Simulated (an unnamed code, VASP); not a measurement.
SiO2: VASP beside the unnamed code

```xyz
6
Lattice="4.2040 0.0000 0.0000 0.0000 4.2040 0.0000 0.0000 0.0000 2.6826" Properties=species:S:1:pos:R:3 pbc="T T T"
Si    0.0000    0.0000    0.0000
Si    2.1020    2.1020    1.3413
O     1.2870    1.2870    0.0000
O     0.8150    3.3890    1.3413
O     2.9170    2.9170    0.0000
O     3.3890    0.8150    1.3413
```

Alike in both runs: functional PBE; dispersion D3(BJ); k mesh 6 × 6 × 8; no spin polarisation.

The unnamed code relaxed the structure, and its values are those at the end. VASP's run is a single point on that final structure, the one shown.

|  | VASP | unnamed code |
| --- | --- | --- |
| version | VASP 6.6.1 | unnamed code |
| potentials or method | VASP PAW PBE potentials, release 64 (Si, O), cutoff 520 eV | plane waves, PAW |
| occupations | gaussian, width 0.01 eV | fixed |
| valence electrons in the cell | 32 | 32 |

|  | VASP | unnamed code | unnamed code less VASP |
| --- | --- | --- | --- |
| pressure (GPa) | 0.2 | 0.0 | -0.15 |
| rms of the force components (eV/Å) | 0.007 | 0.001 | -0.0064 |
